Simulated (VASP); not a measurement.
Au: single point with r2SCAN

The system is Au.

```
Au
1.0
    -2.43603    1.74002    1.74002
     1.74002   -2.43603    1.74002
     1.74002    1.74002   -2.43603
Au
1
Direct
  0.00000 0.00000 0.00000
```

This cell differs from its parent crystal: ratio of the length along [111] to the lengths across it x 0.5, volume and fractional coordinates fixed.

- Program: VASP 6.6.1
- Task: single point
- Functional: r2SCAN
- Potentials or basis: VASP PAW PBE potentials, release 64 (Au)
- Cutoff: 520 eV
- k mesh: 22 × 22 × 22
- Occupations: gaussian, width 0.15 eV
- Spin: no spin polarisation
- Dipole correction: no
- Further INCAR settings: ALGO = Normal; EDIFF = 1e-06; NBANDS = 12

```yaml
Pressure: 213.5 GPa
Band_gap_on_the_k_mesh: zero (an odd number of electrons rules out a gap without spin polarisation)
```

Stress tensor (GPa, compression positive):
```
213.48 205.19 205.19
205.19 213.48 205.19
205.19 205.19 213.48
```

Levels at points of the mesh, in eV from the Fermi level:
| k point | band 4 | band 5 | band 6 | band 7 | band 8 | band 9 |
| --- | --- | --- | --- | --- | --- | --- |
| (0.00, 0.00, 0.00) | -8.24 | 0.79 | 0.79 | 8.82 | 8.82 | 10.22 |
| (0.50, 0.00, 0.00) | -4.13 | -2.15 | 5.35 | 13.09 | 14.11 | 15.04 |
| (0.50, 0.50, 0.00) | -4.38 | -2.97 | 0.80 | 0.83 | 4.80 | 12.16 |
| (0.50, 0.50, 0.50) | -4.13 | -1.03 | 9.91 | 9.91 | 9.94 | 15.31 |

It took 26 min on 1 thread of Intel Xeon 8259CL, with other jobs on the host, peak memory 0.32 GiB.

Caveat: atoms lie so close that the PAW spheres overlap strongly, which falsifies energies and pressures; the cell stands under pressure; the PAW data sets were made with another functional, which shifts forces and pressure a little; spin-orbit coupling is left out, which moves the levels of the heavy elements.
